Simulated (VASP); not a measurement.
# TePt (P6_3/mmc) in VASP: notebook

The runs below take TePt through single point, with LDA.

All numbers are computed with VASP 6.6.1; they aren't measurements. Logs are shortened: lines on timing, memory, paths and dates and some standing lists are left out, and cuts for length are marked.

## Step 1: The cell of the first run

It takes space group P6_3/mmc (No. 194, hexagonal). The conventional cell has a = 4.307 Å, b = 4.307 Å, c = 5.647 Å, α = 90.00°, β = 90.00°, γ = 120.00°. Te (site symmetry -6m2) has 6 Pt at 2.86 Å and 6 Te at 3.76 Å within 3.8 Å. Pt (site symmetry -3m) has 2 Pt at 2.82 Å and 6 Te at 2.86 Å within 3.7 Å.

## Step 2: Single point, LDA, collinear spin (22.68 Å³/atom)

INCAR reads:

```
SYSTEM = TePt
PREC     = Accurate       ! precision mode
ENCUT    = 520            ! plane-wave cutoff, eV
EDIFF    = 1E-6           ! SCF threshold, eV
ISMEAR   = 0              ! smearing method
SIGMA    = 0.15           ! smearing width, eV
LREAL    = .FALSE.        ! projectors in reciprocal space
LASPH    = .TRUE.         ! aspherical terms in the spheres
NELM     = 150            ! most SCF steps
ALGO     = Normal         ! electronic algorithm
ISIF     = 2              ! what is computed and relaxed
LWAVE    = .FALSE.        ! write WAVECAR
LCHARG   = .FALSE.        ! write CHGCAR
ISPIN    = 2              ! spin polarisation
MAGMOM   = 0 0 0.188 0.188 ! initial moments
LORBIT   = 11             ! projections on sites
NUPDOWN  = 0.375          ! fixed moment
LMAXMIX  = 4              ! l up to which the mixer works
GGA      = CA             ! functional
NBANDS   = 28             ! bands
```

KPOINTS reads:

```
Automatic mesh
0
G
  12 12 8
  0 0 0
```

POSCAR reads:

```
TePt
1.0
    4.3073750233      0.0000000000      0.0000000000
   -2.1536875117      3.7302961938      0.0000000000
    0.0000000000      0.0000000000      5.6470759316
Te Pt
2 2
Direct
    0.3333333333      0.6666666667      0.2500000000
    0.6666666667      0.3333333333      0.7500000000
    0.0000000000      0.0000000000      0.0000000000
    0.0000000000      0.0000000000      0.5000000000
```

Potentials or basis: VASP PAW LDA potentials, release 64 (Te, Pt).

Launch:

```console
cat potpaw_LDA.64/Te/POTCAR potpaw_LDA.64/Pt/POTCAR > POTCAR
mpirun -np 1 vasp_std > vasp.out
```

OUTCAR:

```text
SYSTEM = TePt
   PREC = Accurate
   ENCUT = 520
   EDIFF = 1E-6
   ISMEAR = 0
   LREAL = .FALSE.
   LASPH = .TRUE.
   NELM = 150
   ISIF = 2
   ISPIN = 2
   LORBIT = 11
   NUPDOWN = 0.375
   GGA = CA

 ion  position               nearest neighbor table
   1  0.333  0.667  0.250-   3 2.86   4 2.86   3 2.86   4 2.86   3 2.86   4 2.86
   2  0.667  0.333  0.750-   3 2.86   4 2.86   3 2.86   4 2.86   3 2.86   4 2.86
   3  0.000  0.000  0.000-   4 2.82   4 2.82   1 2.86   2 2.86   2 2.86   1 2.86   2 2.86   1 2.86

   4  0.000  0.000  0.500-   3 2.82   3 2.82   1 2.86   2 2.86   2 2.86   1 2.86   2 2.86   1 2.86

  LATTYP: Found a hexagonal cell.
 ALAT       =     4.3073750233
 C/A-ratio  =     1.3110249052

  Lattice vectors:

 A1 = (   4.3073750233,   0.0000000000,   0.0000000000)
 A2 = (  -2.1536875117,   3.7302961938,   0.0000000000)
 A3 = (   0.0000000000,   0.0000000000,   5.6470759316)

Analysis of symmetry for initial positions (statically):
=====================================================================
 Subroutine PRICEL returns:
 Original cell was already a primitive cell.

 Routine SETGRP: Setting up the symmetry group for a
 hexagonal supercell.

 Subroutine GETGRP returns: Found 24 space group operations
 (whereof 12 operations were pure point group operations)
 out of a pool of 24 trial point group operations.

The static configuration has the point symmetry D_3d.
 The point group associated with its full space group is D_6h.

Analysis of symmetry for dynamics (positions and initial velocities):
=====================================================================
 Subroutine PRICEL returns:
 Original cell was already a primitive cell.

 Routine SETGRP: Setting up the symmetry group for a
 hexagonal supercell.

 Subroutine GETGRP returns: Found 24 space group operations
 (whereof 12 operations were pure point group operations)
 out of a pool of 24 trial point group operations.

The dynamic configuration has the point symmetry D_3d.
 The point group associated with its full space group is D_6h.

Analysis of structural, dynamic, and magnetic symmetry:
=====================================================================
 Subroutine PRICEL returns:
 Original cell was already a primitive cell.

 Routine SETGRP: Setting up the symmetry group for a
 hexagonal supercell.

 Subroutine GETGRP returns: Found 24 space group operations
 (whereof 12 operations were pure point group operations)
 out of a pool of 24 trial point group operations.

The overall configuration has the point symmetry D_3d.
 The point group associated with its full space group is D_6h.

 Subroutine INISYM returns: Found 24 space group operations
 (whereof 12 operations are pure point group operations),
 and found     1 'primitive' translations

----------------------------------------------------------------------------------------

                                     Primitive cell

  volume of cell :      90.7360

  direct lattice vectors                    reciprocal lattice vectors
     4.307375023  0.000000000  0.000000000     0.232159957  0.134037614  0.000000000
    -2.153687512  3.730296194  0.000000000     0.000000000  0.268075227  0.000000000
     0.000000000  0.000000000  5.647075932     0.000000000  0.000000000  0.177082797

  length of vectors
     4.307375023  4.307375023  5.647075932     0.268075227  0.268075227  0.177082797

  position of ions in fractional coordinates (direct lattice)
     0.333333333  0.666666667  0.250000000
     0.666666667  0.333333333  0.750000000
     0.000000000  0.000000000  0.000000000
     0.000000000  0.000000000  0.500000000

  ion indices of the primitive-cell ions
   primitive index   ion index
                 1           1
                 2           2
                 3           3
                 4           4

----------------------------------------------------------------------------------------

 KPOINTS: Automatic mesh

Automatic generation of k-mesh.
 Grid dimensions read from file:
 generate k-points for:   12   12    8

 Generating k-lattice:

  Cartesian coordinates                     Fractional coordinates (reciprocal lattice)
     0.019346663  0.011169801  0.000000000     0.083333333  0.000000000  0.000000000
     0.000000000  0.022339602  0.000000000     0.000000000  0.083333333  0.000000000
     0.000000000  0.000000000  0.022135350     0.000000000  0.000000000  0.125000000

  Length of vectors
     0.022339602  0.022339602  0.022135350

  Shift w.r.t. Gamma in fractional coordinates (k-lattice)
     0.000000000  0.000000000  0.000000000

 Subroutine IBZKPT returns following result:
 ===========================================

 Found     95 irreducible k-points:

 Following reciprocal coordinates:
            Coordinates               Weight
  0.000000  0.000000  0.000000      1.000000
  0.083333  0.000000  0.000000      6.000000
  0.166667 -0.000000  0.000000      6.000000
  0.250000  0.000000  0.000000      6.000000
  0.333333  0.000000  0.000000      6.000000
  0.416667  0.000000  0.000000      6.000000
[... 16 lines left out ...]
  0.250000  0.000000  0.125000     12.000000
  0.333333  0.000000  0.125000     12.000000
 [... further k-points ...]
   k-points           NKPTS =     95   k-points in BZ     NKDIM =     95   number of bands    NBANDS=     28
   number of dos      NEDOS =    301   number of ions     NIONS =      4
   total plane-waves  NPLWV =  43008
   dimension x,y,z NGX =    32 NGY =   32 NGZ =   42
   dimension x,y,z NGXF=    64 NGYF=   64 NGZF=   84
   ions per type =               2   2
   NGX,Y,Z   is equivalent  to a cutoff of  12.35, 12.35, 12.36 a.u.
   NGXF,Y,Z  is equivalent  to a cutoff of  24.70, 24.70, 24.73 a.u.
 SYSTEM =  TePt
   PREC   = accura    normal or accurate (medium, high low for compatibility)
   ISTART =      0    job   : 0-new  1-cont  2-samecut
   ICHARG =      2    charge: 1-file 2-atom 10-const
   ISPIN  =      2    spin polarized calculation?
   LNONCOLLINEAR =      F non collinear calculations
   LSORBIT =      F    spin-orbit coupling
   LASPH  =      T    aspherical Exc in radial PAW
   ENCUT  =  520.0 eV  38.22 Ry    6.18 a.u.   8.01  8.01 10.50*2*pi/ulx,y,z
   NELM   =    150;   NELMIN=  2; NELMDL= -5     # of ELM steps
   EDIFF  = 0.1E-05   stopping-criterion for ELM
   LREAL  =      F    real-space projection
   EDIFFG = 0.1E-04   stopping-criterion for IOM
   NSW    =      0    number of steps for IOM
   IBRION =     -1    ionic relax: 0-MD 1-quasi-New 2-CG
   NFREE  =      0    steps in history (QN), initial steepest desc. (CG)
   ISIF   =      2    stress and relaxation
   ISYM   =      2    0-nonsym 1-usesym 2-fastsym
   POTIM  = 0.5000    time-step for ionic-motion
   TEBEG  =    0.0;   TEEND  =   0.0 temperature during run
   PSTRESS=    0.0 pullay stress
   NELECT =      32.0000    total number of electrons
   NUPDOWN=       0.3750    fix difference up-down
   EMIN   =  10.00;   EMAX   =-10.00  energy-range for DOS
   EFERMI =   0.00;   METHOD = LEGACY
   ISMEAR =     0;   SIGMA  =   0.15  broadening in eV -4-tet -1-fermi 0-gaus
   EFERMI_NEDOS =   21; number of points for ismear=-14 and -15
   IALGO  =     38    algorithm
   IMIX   =      4    mixing-type and parameters
     AMIX     =   0.40;   BMIX     =  1.00
     AMIX_MAG =   1.60;   BMIX_MAG =  1.00
  volume/ion in A,a.u.               =      22.68       153.08
  Fermi-wavevector in a.u.,A,eV,Ry     =   1.156640  2.185733 18.202099  1.337817
  Thomas-Fermi vector in A             =   2.293259
   LORBIT       =     11    0 simple, 1 ext, 2 COOP (PROOUT), +10 PAW based schemes
   GGA     = CA    functional components
   LHFCALC =     F    Hartree Fock is set to
   AEXX    =    0.0000 exact exchange contribution
   IVDW    =     0    specifies the selected vdW correction
   LEPSILON=     F    determine dielectric tensor
   LRPA    =     F    only Hartree local field effects (RPA)
 spin polarized calculation
 Gauss-broadening in eV      SIGMA  =   0.15
  energy-cutoff  :      520.00
  volume of cell :       90.74
 maximum number of plane-waves:      2458
   NGX = 17   NGY = 17   NGZ = 21

 number of electron      31.9999998 magnetization       0.3749999

 Free energy of the ion-electron system (eV)
  ---------------------------------------------------
  ext. energy  EPLUGINS =         0.00000000
  ---------------------------------------------------
  free energy    TOTEN  =       -23.28156415 eV

  energy without entropy =      -23.25579608  energy(sigma->0) =      -23.26868011

 E-fermi :   8.4179     XC(G=0): -11.1495

 val. band max:        8.6791940772   @ k =   0.4167   0.0000   0.5000
 cond. band min:       8.4200815658   @ k =   0.0833   0.0000   0.1250
 fundamental gap:     -0.2591125114
 Fermi energy:         8.6792732662

 spin component 1

 k-point     1 :       0.0000    0.0000    0.0000
  band No.  band energies     occupation
      1      -5.0250      1.00000
      2      -2.6128      1.00000
      3       1.8324      1.00000
      4       2.8549      1.00000
      5       2.8549      1.00000
      6       3.4179      1.00000
[... 20 lines left out ...]
     27      16.9712      0.00000
[... 691 lines left out ...]
      6       3.8577      1.00000
[... 20 lines left out ...]
     27      19.1467      0.00000
     28      19.3231      0.00000

 [... further k-points ...]

 spin component 2

 k-point     1 :       0.0000    0.0000    0.0000
  band No.  band energies     occupation
      1      -4.9799      1.00000
      2      -2.5656      1.00000
      3       1.8776      1.00000
      4       2.9058      1.00000
      5       2.9058      1.00000
      6       3.4745      1.00000
[... 20 lines left out ...]
     27      17.0071      0.00000
[... 691 lines left out ...]
      6       3.9093      1.00000
[... 20 lines left out ...]
     27      19.1841      0.00000
     28      19.3641      0.00000

 [... further k-points ...]

------------------------ aborting loop because EDIFF is reached ----------------------------------------

  FORCE on cell =-STRESS in cart. coord.  units (eV):
  Direction    XX          YY          ZZ          XY          YZ          ZX
  --------------------------------------------------------------------------------------
  -------------------------------------------------------------------------------------
  Total       -4.9695714     -4.9695714     -5.3745445      0.0000000      0.0000000      0.0000000
  in kB      -87.7505588    -87.7505588    -94.9013997      0.0000000      0.0000000      0.0000000
  external PRESSURE =     -90.1341725 kB  Pullay stress =       0.0000000 kB

 VOLUME and BASIS-vectors are now :
 -----------------------------------------------------------------------------
  energy-cutoff  :      520.00
  volume of cell :       90.74
      direct lattice vectors                 reciprocal lattice vectors
     4.307375023  0.000000000  0.000000000     0.232159957  0.134037614  0.000000000
    -2.153687512  3.730296194  0.000000000     0.000000000  0.268075227  0.000000000
     0.000000000  0.000000000  5.647075932     0.000000000  0.000000000  0.177082797

 POSITION                                       TOTAL-FORCE (eV/Angst)
 -----------------------------------------------------------------------------------
     -0.00000      2.48686      1.41177        -0.000000      0.000000      0.000000
      2.15369      1.24343      4.23531         0.000000     -0.000000      0.000000
      0.00000      0.00000      0.00000         0.000000      0.000000      0.000000
      0.00000      0.00000      2.82354         0.000000      0.000000      0.000000
 -----------------------------------------------------------------------------------
    total drift:                               -0.000000      0.000000      0.000000

  FREE ENERGIE OF THE ION-ELECTRON SYSTEM (eV)
  ---------------------------------------------------
  free  energy   TOTEN  =       -23.2815641452 eV

  energy  without entropy=      -23.2557960839  energy(sigma->0) =      -23.26868011

 total charge

# of ion       s       p       d       tot
------------------------------------------
    1        1.421   1.756   0.087   3.265
    2        1.421   1.756   0.087   3.265
    3        0.601   0.448   8.175   9.225
    4        0.601   0.448   8.175   9.225
--------------------------------------------------
tot          4.045   4.409  16.525  24.979

 magnetization (x)

# of ion       s       p       d       tot
------------------------------------------
    1        0.007   0.042   0.002   0.052
    2        0.007   0.042   0.002   0.052
    3        0.004   0.010   0.082   0.097
    4        0.004   0.010   0.082   0.097
--------------------------------------------------
tot          0.023   0.105   0.168   0.296
```

It took 7.8 min on 1 thread of Intel Xeon 8259CL, shared host; peak memory 0.44 GiB.

What came out:

| Item | Value |
| --- | --- |
| Free energy | -23.2816 eV |
| Pressure | -9.0 GPa |
| Net moment | 0.37 μB per cell |
| Site moments | Te +0.05; Pt +0.10 μB |
| Valence electrons inside the program's atomic spheres | Te 3.27; Pt 9.22 |

Stress tensor (GPa, compression positive):
```
-8.78  0.00  0.00
 0.00 -8.78  0.00
 0.00  0.00 -9.49
```

Caveat: the cell stands under tension; spin-orbit coupling is left out, which moves the levels of the heavy elements; the total moment is fixed, so each spin has its own Fermi level and the state may be an excited one.

## Step 3: Single point, LDA, collinear spin (20.16 Å³/atom)

This run uses another cell than the first one, of 20.16 Å³/atom.

INCAR reads:

```
ALGO     = Normal         # electronic algorithm
EDIFF    = 1E-6           # SCF threshold, eV
ENCUT    = 520            # plane-wave cutoff, eV
ISIF     = 2              # what is computed and relaxed
ISMEAR   = 0              # smearing method
ISPIN    = 2              # spin polarisation
LASPH    = True           # aspherical terms in the spheres
LCHARG   = False          # write CHGCAR
LMAXMIX  = 4              # l up to which the mixer works
LORBIT   = 11             # projections on sites
LREAL    = False          # projectors in reciprocal space
LWAVE    = False          # write WAVECAR
MAGMOM   = 0 0 0.062 0.062 # initial moments
NBANDS   = 28             # bands
NELM     = 150            # most SCF steps
NUPDOWN  = 0.125          # fixed moment
PREC     = Accurate       # precision mode
SIGMA    = 0.15           # smearing width, eV
```

KPOINTS reads:

```
k-points
0
Gamma
  12 12 8
```

POSCAR reads:

```
TePt
1.0
    4.1415702800      0.0000000000      0.0000000000
   -2.0707851400      3.5867050741      0.0000000000
    0.0000000000      0.0000000000      5.4297017838
Te Pt
2 2
Direct
    0.3333333333      0.6666666667      0.2500000000
    0.6666666667      0.3333333333      0.7500000000
    0.0000000000      0.0000000000      0.0000000000
    0.0000000000      0.0000000000      0.5000000000
```

Potentials or basis: VASP PAW LDA potentials, release 64 (Te, Pt).

Launch:

```console
cat potpaw_LDA.64/Te/POTCAR potpaw_LDA.64/Pt/POTCAR > POTCAR
mpirun -np 1 vasp_std > vasp.out
```

Wall time 5.9 min (1 thread of Intel Xeon 8259CL, shared host); peak memory 0.41 GiB.

It converged, with:

```yaml
Free_energy: -23.4272 eV
Pressure: 7.0 GPa
Net_moment: 0.13 μB per cell
Site_moments: Te +0.02; Pt +0.03 μB
Valence_electrons_inside_the_program's_atomic_spheres: Te 3.36; Pt 9.49
```

Stress tensor (GPa, compression positive):
```
6.73 0.00 0.00
0.00 6.73 0.00
0.00 0.00 7.43
```

Caveat: the cell stands under pressure; spin-orbit coupling is left out, which moves the levels of the heavy elements; the total moment is fixed, so each spin has its own Fermi level and the state may be an excited one.

## Step 4: Single point, LDA, collinear spin (23.52 Å³/atom)

This run uses another cell than the first one, of 23.52 Å³/atom.

INCAR reads:

```
  PREC = Accurate
  ENCUT = 520
  EDIFF = 1E-6
  ISMEAR = 0
  SIGMA = 0.15
  LREAL = False
  LASPH = True
  NELM = 150
  ALGO = Normal
  ISIF = 2
  LWAVE = False
  LCHARG = True
  ISPIN = 2
  MAGMOM = 0 0 0.25 0.25
  LORBIT = 11
  NUPDOWN = 0.5
  LMAXMIX = 4
  LELF = True
  LVHAR = True
  NBANDS = 28
```

KPOINTS reads:

```
regular mesh
0
Gamma
  12 12 8
```

POSCAR reads:

```
TePt
1.0
    4.3599000120      0.0000000000      0.0000000000
   -2.1799500060      3.7757841684      0.0000000000
    0.0000000000      0.0000000000      5.7159375000
Te Pt
2 2
Direct
    0.3333333333      0.6666666667      0.2500000000
    0.6666666667      0.3333333333      0.7500000000
    0.0000000000      0.0000000000      0.0000000000
    0.0000000000      0.0000000000      0.5000000000
```

Launch:

```console
cat potpaw_LDA.64/Te/POTCAR potpaw_LDA.64/Pt/POTCAR > POTCAR
mpirun -np 1 vasp_std > vasp.out
```

It took 4.7 min on 1 thread of Intel Xeon (Emerald Rapids), shared host; peak memory 0.45 GiB.

The run converged. Its results:

```yaml
Free_energy: -23.0404 eV
Pressure: -12.2 GPa
Net_moment: 0.50 μB per cell
Site_moments: Te +0.07; Pt +0.13 μB
Valence_electrons_inside_the_program's_atomic_spheres: Te 3.24; Pt 9.15
```

Stress tensor (GPa, compression positive):
```
-11.84   0.00   0.00
  0.00 -11.84   0.00
  0.00   0.00 -12.79
```

Caveat: the cell stands under tension; spin-orbit coupling is left out, which moves the levels of the heavy elements; the total moment is fixed, so each spin has its own Fermi level and the state may be an excited one.

## Step 5: Overview

| fixed moment (μB) | cell | pressure (GPa) | moment (μB) |
| --- | --- | --- | --- |
| 0.375 | a = 4.307, b = 4.307, c = 5.647 Å, angles 90.0, 90.0, 120.0°, 4 atoms | -9.0 | 0.37 |
| 0.125 | a = 4.142, b = 4.142, c = 5.430 Å, angles 90.0, 90.0, 120.0°, 4 atoms | 7.0 | 0.13 |
| 0.5 | a = 4.360, b = 4.360, c = 5.716 Å, angles 90.0, 90.0, 120.0°, 4 atoms | -12.2 | 0.50 |

Alike in all rows: task single point; level LDA; potentials or basis VASP PAW LDA potentials, release 64 (Te, Pt); spin collinear; k mesh 12 × 12 × 8; cutoff (eV) 520; smearing gaussian 0.15 eV.

Caveats: spin-orbit coupling is left out, which moves the levels of the heavy elements; the total moment is fixed, so each spin has its own Fermi level and the state may be an excited one; the cell stands under tension (at least some runs); the cell stands under pressure (at least some runs).

Absolute energies hang on the potentials; compare differences alone.
